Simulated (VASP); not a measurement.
# Pb (Fm-3m) in VASP: notebook

The runs below take Pb through single point, with r2SCAN50, BHLYP.

All numbers are computed with VASP 6.6.1; they aren't measurements. Logs are shortened: lines on timing, memory, paths and dates and some standing lists are left out, and cuts for length are marked.

## (1) The cell of the first run

It takes space group Fm-3m (No. 225, cubic). Conventional cell: a = 5.047 Å, b = 5.047 Å, c = 5.047 Å, α = 90.00°, β = 90.00°, γ = 90.00°. Within 4.7 Å of Pb (site symmetry m-3m) lie 12 Pb at 3.57 Å.

## (2) Single point, r2SCAN50

Contents of POSCAR:

```
Pb
1.0
    0.0000000000      2.5235621278      2.5235621278
    2.5235621278      0.0000000000      2.5235621278
    2.5235621278      2.5235621278      0.0000000000
Pb
1
Direct
    0.0000000000      0.0000000000      0.0000000000
```

Contents of INCAR.step1:

```
PREC = Accurate ; ENCUT = 520
EDIFF = 1E-5 ; ISMEAR = -1
SIGMA = 0.05 ; LREAL = False
LASPH = True ; NELM = 100
ALGO = Normal ; ISIF = 2
LWAVE = True ; NBANDS = 13
GGA = PE
```

Contents of INCAR.step2:

```
PREC = Accurate ; ENCUT = 520
EDIFF = 1E-6 ; ISMEAR = -1
SIGMA = 0.05 ; LREAL = False
LASPH = True ; NELM = 100
ALGO = Normal ; ISIF = 2
LWAVE = False ; LCHARG = True
METAGGA = R2SCAN ; LHFCALC = True
AEXX = 0.5 ; LMIXTAU = True
PRECFOCK = Normal ; LELF = True
LVHAR = True ; NBANDS = 13
ISTART = 1
```

Contents of KPOINTS:

```
Automatic mesh
0
Gamma
  5 5 5
```

Potentials or basis: VASP PAW PBE potentials, release 64 (Pb_d).

Command:

```bash
> cat potpaw_PBE.64/Pb_d/POTCAR > POTCAR
> cp INCAR.step1 INCAR
> mpirun -np 1 vasp_std > vasp.out
> cp INCAR.step2 INCAR
> mpirun -np 1 vasp_std > vasp.out
```

OUTCAR:

```text
PREC = Accurate
   ENCUT = 520
   EDIFF = 1E-6
   ISMEAR = -1
   LREAL = False
   LASPH = True
   NELM = 100
   ISIF = 2
   METAGGA = R2SCAN
   LHFCALC = True
   AEXX = 0.5
   PRECFOCK = Normal
   ISTART = 1

 ion  position               nearest neighbor table
   1  0.000  0.000  0.000-

  LATTYP: Found a face centered cubic cell.
 ALAT       =     5.0471242556

  Lattice vectors:

 A1 = (   0.0000000000,   2.5235621278,   2.5235621278)
 A2 = (   2.5235621278,   0.0000000000,   2.5235621278)
 A3 = (   2.5235621278,   2.5235621278,   0.0000000000)

Analysis of symmetry for initial positions (statically):
=====================================================================
 Subroutine PRICEL returns:
 Original cell was already a primitive cell.

 Routine SETGRP: Setting up the symmetry group for a
 face centered cubic supercell.

 Subroutine GETGRP returns: Found 48 space group operations
 (whereof 48 operations were pure point group operations)
 out of a pool of 48 trial point group operations.

The static configuration has the point symmetry O_h .

Analysis of symmetry for dynamics (positions and initial velocities):
=====================================================================
 Subroutine PRICEL returns:
 Original cell was already a primitive cell.

 Routine SETGRP: Setting up the symmetry group for a
 face centered cubic supercell.

 Subroutine GETGRP returns: Found 48 space group operations
 (whereof 48 operations were pure point group operations)
 out of a pool of 48 trial point group operations.

The dynamic configuration has the point symmetry O_h .

 Subroutine INISYM returns: Found 48 space group operations
 (whereof 48 operations are pure point group operations),
 and found     1 'primitive' translations

----------------------------------------------------------------------------------------

                                     Primitive cell

  volume of cell :      32.1419

  direct lattice vectors                    reciprocal lattice vectors
     0.000000000  2.523562128  2.523562128    -0.198132629  0.198132629  0.198132629
     2.523562128  0.000000000  2.523562128     0.198132629 -0.198132629  0.198132629
     2.523562128  2.523562128  0.000000000     0.198132629  0.198132629 -0.198132629

  length of vectors
     3.568855787  3.568855787  3.568855787     0.343175781  0.343175781  0.343175781

  position of ions in fractional coordinates (direct lattice)
     0.000000000  0.000000000  0.000000000

  ion indices of the primitive-cell ions
   primitive index   ion index
                 1           1

----------------------------------------------------------------------------------------

 KPOINTS: Automatic mesh

Automatic generation of k-mesh.
 Grid dimensions read from file:
 generate k-points for:    5    5    5

 Generating k-lattice:

  Cartesian coordinates                     Fractional coordinates (reciprocal lattice)
    -0.039626526  0.039626526  0.039626526     0.200000000  0.000000000  0.000000000
     0.039626526 -0.039626526  0.039626526     0.000000000  0.200000000  0.000000000
     0.039626526  0.039626526 -0.039626526     0.000000000  0.000000000  0.200000000

  Length of vectors
     0.068635156  0.068635156  0.068635156

  Shift w.r.t. Gamma in fractional coordinates (k-lattice)
     0.000000000  0.000000000  0.000000000

 Subroutine IBZKPT returns following result:
 ===========================================

 Found     10 irreducible k-points:

 Following reciprocal coordinates:
            Coordinates               Weight
  0.000000  0.000000  0.000000      1.000000
  0.200000  0.000000  0.000000      8.000000
  0.400000  0.000000  0.000000      8.000000
  0.200000  0.200000  0.000000      6.000000
  0.400000  0.200000  0.000000     24.000000
 -0.400000  0.200000  0.000000     24.000000
 -0.200000  0.200000  0.000000     12.000000
  0.400000  0.400000  0.000000      6.000000
 -0.400000  0.400000  0.000000     12.000000
 -0.400000  0.400000  0.200000     24.000000
   k-points           NKPTS =     10   k-points in BZ     NKDIM =    125   number of bands    NBANDS=     13
   number of dos      NEDOS =    301   number of ions     NIONS =      1
   total plane-waves  NPLWV =  21952
   dimension x,y,z NGX =    28 NGY =   28 NGZ =   28
   dimension x,y,z NGXF=    56 NGYF=   56 NGZF=   56
   ions per type =               1
   NGX,Y,Z   is equivalent  to a cutoff of  13.04, 13.04, 13.04 a.u.
   NGXF,Y,Z  is equivalent  to a cutoff of  26.09, 26.09, 26.09 a.u.
 SYSTEM =  unknown system
   PREC   = accura    normal or accurate (medium, high low for compatibility)
   ISTART =      1    job   : 0-new  1-cont  2-samecut
   ICHARG =      0    charge: 1-file 2-atom 10-const
   ISPIN  =      1    spin polarized calculation?
   LNONCOLLINEAR =      F non collinear calculations
   LSORBIT =      F    spin-orbit coupling
   LASPH  =      T    aspherical Exc in radial PAW
   ENCUT  =  520.0 eV  38.22 Ry    6.18 a.u.   6.64  6.64  6.64*2*pi/ulx,y,z
   NELM   =    100;   NELMIN=  2; NELMDL=  0     # of ELM steps
   EDIFF  = 0.1E-05   stopping-criterion for ELM
   LREAL  =      F    real-space projection
   EDIFFG = 0.1E-04   stopping-criterion for IOM
   NSW    =      0    number of steps for IOM
   IBRION =     -1    ionic relax: 0-MD 1-quasi-New 2-CG
   NFREE  =      0    steps in history (QN), initial steepest desc. (CG)
   ISIF   =      2    stress and relaxation
   ISYM   =      3    0-nonsym 1-usesym 2-fastsym
   POTIM  = 0.5000    time-step for ionic-motion
   TEBEG  =    0.0;   TEEND  =   0.0 temperature during run
   PSTRESS=    0.0 pullay stress
   NELECT =      14.0000    total number of electrons
   NUPDOWN=      -1.0000    fix difference up-down
   EMIN   =  10.00;   EMAX   =-10.00  energy-range for DOS
   EFERMI =   0.00;   METHOD = LEGACY
   ISMEAR =    -1;   SIGMA  =   0.05  broadening in eV -4-tet -1-fermi 0-gaus
   EFERMI_NEDOS =   21; number of points for ismear=-14 and -15
   IALGO  =     38    algorithm
   IMIX   =      1    mixing-type and parameters
     AMIX     =   0.40;   BMIX     =  1.00
     AMIX_MAG =   1.60;   BMIX_MAG =  1.00
  volume/ion in A,a.u.               =      32.14       216.90
  Fermi-wavevector in a.u.,A,eV,Ry     =   1.240967  2.345087 20.952954  1.539999
  Thomas-Fermi vector in A             =   2.375385
   LORBIT       =      0    0 simple, 1 ext, 2 COOP (PROOUT), +10 PAW based schemes
   METAGGA = R2SCAN    functional components
   LHFCALC =     T    Hartree Fock is set to
   PRECFOCK=normal    Normal, Fast or Accurate (Low or Medium for compatibility)
   ENCUT4O =  -1.0   cutoff for four orbital integrals eV
   NKREDX  =     1    reduce k-point grid by
   NKREDY  =     1    reduce k-point grid by
   NKREDZ  =     1    reduce k-point grid by
   AEXX    =    0.5000 exact exchange contribution
   HFSCREEN=    0.0000 screening length (either q_TF or 0.3 A-1)
   HFSCREENC=   0.0000 screening length for correlation (either q_TF or 0.3 A-1)
   ENCUTFOCK=  -1.0 apply spherical cutoff to Coloumb kernel
   IVDW    =     0    specifies the selected vdW correction
   LEPSILON=     F    determine dielectric tensor
   LRPA    =     F    only Hartree local field effects (RPA)
 non-spin polarized calculation
  energy-cutoff  :      520.00
  volume of cell :       32.14
 maximum number of plane-waves:       893
  NGX = 20; NGY = 20; NGZ = 20

 number of electron      14.0000003 magnetization

 Free energy of the ion-electron system (eV)
  ---------------------------------------------------
  ext. energy  EPLUGINS =         0.00000000
  ---------------------------------------------------
  free energy    TOTEN  =       -32.63271829 eV

  energy without entropy =      -32.62001622  energy(sigma->0) =      -32.62636726

 E-fermi :   5.9179     XC(G=0):  -6.0231

 val. band max:        5.8923526500   @ k =  -0.4000   0.4000   0.2000
 cond. band min:       7.3508600931   @ k =  -0.2000   0.2000   0.0000
 fundamental gap:      1.4585074431
 Fermi energy:         5.9178939709

 k-point     1 :       0.0000    0.0000    0.0000
  band No.  band energies     occupation
      1     -15.5129      2.00000
      2     -15.5129      2.00000
      3     -15.5129      2.00000
      4     -15.3773      2.00000
      5     -15.3773      2.00000
      6      -8.6522      2.00000
      7      15.8252      0.00000
      8      15.8252      0.00000
      9      15.8252      0.00000
     10      18.6450      0.00000
     11      19.8007      0.00000
     12      21.0457      0.00000
     13      21.0457      0.00000

 k-point     2 :       0.2000    0.0000    0.0000
  band No.  band energies     occupation
      1     -15.5186      2.00000
      2     -15.4797      2.00000
      3     -15.4797      2.00000
      4     -15.3645      2.00000
      5     -15.3645      2.00000
      6      -7.7323      2.00000
      7       9.8528      0.00000
      8      14.9588      0.00000
      9      14.9588      0.00000
     10      17.6404      0.00000
     11      21.0382      0.00000
     12      21.5605      0.00000
     13      21.5605      0.00000

 k-point     3 :       0.4000    0.0000    0.0000
  band No.  band energies     occupation
      1     -15.5392      2.00000
      2     -15.4961      2.00000
      3     -15.4961      2.00000
      4     -15.2718      2.00000
      5     -15.2718      2.00000
      6      -5.1635      2.00000
      7       2.0252      2.00000
      8      13.9553      0.00000
      9      13.9553      0.00000
     10      17.4979      0.00000
     11      18.6283      0.00000
     12      19.9219      0.00000
     13      19.9219      0.00000

 k-point     4 :       0.2000    0.2000    0.0000
  band No.  band energies     occupation
      1     -15.5683      2.00000
      2     -15.4395      2.00000
      3     -15.4162      2.00000
      4     -15.4162      2.00000
      5     -15.3361      2.00000
      6      -7.4264      2.00000
      7      11.3150      0.00000
      8      12.7866      0.00000
      9      12.7866      0.00000
     10      16.3818      0.00000
     11      17.4042      0.00000
     12      25.0678      0.00000
     13      25.0999      0.00000

 k-point     5 :       0.4000    0.2000    0.0000
  band No.  band energies     occupation
      1     -15.5719      2.00000
      2     -15.4800      2.00000
      3     -15.4008      2.00000
      4     -15.3481      2.00000
      5     -15.2600      2.00000
      6      -5.3559      2.00000
      7       4.5358      2.00000
      8      10.5820      0.00000
      9      11.7416      0.00000
     10      15.6209      0.00000
     11      19.3036      0.00000
     12      23.0169      0.00000
     13      23.4342      0.00000

 k-point     6 :      -0.4000    0.2000    0.0000
  band No.  band energies     occupation
      1     -15.5388      2.00000
      2     -15.4634      2.00000
      3     -15.4234      2.00000
      4     -15.3224      2.00000
      5     -15.2750      2.00000
      6      -3.7341      2.00000
      7       1.7180      2.00000
      8       8.7262      0.00000
      9      12.5435      0.00000
     10      15.9589      0.00000
     11      21.3052      0.00000
     12      21.9572      0.00000
     13      24.8149      0.00000

 k-point     7 :      -0.2000    0.2000    0.0000
  band No.  band energies     occupation
      1     -15.5034      2.00000
      2     -15.4874      2.00000
      3     -15.4072      2.00000
      4     -15.4055      2.00000
      5     -15.3054      2.00000
      6      -6.2308      2.00000
      7       7.3509      0.00000
      8       9.3941      0.00000
      9      14.7327      0.00000
     10      17.8532      0.00000
     11      20.3384      0.00000
     12      21.2858      0.00000
     13      21.8743      0.00000

 k-point     8 :       0.4000    0.4000    0.0000
  band No.  band energies     occupation
      1     -15.6581      2.00000
      2     -15.5608      2.00000
      3     -15.2699      2.00000
      4     -15.2497      2.00000
      5     -15.2497      2.00000
      6      -3.9171      2.00000
      7       3.6010      2.00000
      8      10.0369      0.00000
      9      10.0369      0.00000
     10      13.7840      0.00000
     11      14.7969      0.00000
     12      27.7637      0.00000
     13      28.4637      0.00000

 k-point     9 :      -0.4000    0.4000    0.0000
  band No.  band energies     occupation
      1     -15.6153      2.00000
      2     -15.5238      2.00000
      3     -15.2983      2.00000
      4     -15.2867      2.00000
      5     -15.2452      2.00000
      6      -2.4509      2.00000
      7       2.4976      2.00000
      8       5.1778      2.00000
      9      10.3883      0.00000
     10      14.3414      0.00000
     11      18.4844      0.00000
     12      26.0788      0.00000
     13      26.8477      0.00000

 k-point    10 :      -0.4000    0.4000    0.2000
  band No.  band energies     occupation
      1     -15.5207      2.00000
      2     -15.5066      2.00000
      3     -15.4019      2.00000
      4     -15.3120      2.00000
      5     -15.2517      2.00000
      6      -3.2078      2.00000
      7       3.5785      2.00000
      8       5.8924      1.25000
      9       9.0654      0.00000
     10      18.3238      0.00000
     11      19.4630      0.00000
     12      20.9638      0.00000
     13      25.1271      0.00000

------------------------ aborting loop because EDIFF is reached ----------------------------------------

  FORCE on cell =-STRESS in cart. coord.  units (eV):
  Direction    XX          YY          ZZ          XY          YZ          ZX
  --------------------------------------------------------------------------------------
  -------------------------------------------------------------------------------------
  Total       -0.7467054     -0.7467054     -0.7467054     -0.0000000      0.0000000      0.0000000
  in kB      -37.2209838    -37.2209838    -37.2209838     -0.0000000      0.0000000      0.0000000
  external PRESSURE =     -37.2209838 kB  Pullay stress =       0.0000000 kB

 VOLUME and BASIS-vectors are now :
 -----------------------------------------------------------------------------
  energy-cutoff  :      520.00
  volume of cell :       32.14
      direct lattice vectors                 reciprocal lattice vectors
     0.000000000  2.523562128  2.523562128    -0.198132629  0.198132629  0.198132629
     2.523562128  0.000000000  2.523562128     0.198132629 -0.198132629  0.198132629
     2.523562128  2.523562128  0.000000000     0.198132629  0.198132629 -0.198132629

 POSITION                                       TOTAL-FORCE (eV/Angst)
 -----------------------------------------------------------------------------------
      0.00000      0.00000      0.00000         0.000000      0.000000     -0.000000
 -----------------------------------------------------------------------------------
    total drift:                                0.000000     -0.000000      0.000000

  FREE ENERGIE OF THE ION-ELECTRON SYSTEM (eV)
  ---------------------------------------------------
  free  energy   TOTEN  =       -32.6327182932 eV

  energy  without entropy=      -32.6200162243  energy(sigma->0) =      -32.62636726
```

Wall time 3.2 min (1 thread of Intel Xeon 6975P-C (Granite Rapids), shared host); peak memory 0.17 GiB.

What came out:

* Free energy: -32.6327 eV
* Pressure: -3.7 GPa
* Band gap on the k mesh: zero (bands 7 and 8 overlap by 10.65 eV)

Caveat: the k points lie up to 0.43 Å⁻¹ apart, too coarse for converged energies and pressures of a metal; the PAW data sets were made with another functional, which shifts forces and pressure a little; spin-orbit coupling is left out, which moves the levels of the heavy elements.

(Part 1 of 2 ends here.)

The gap in the log of VASP goes by the Fermi energy; the results here count the filled bands.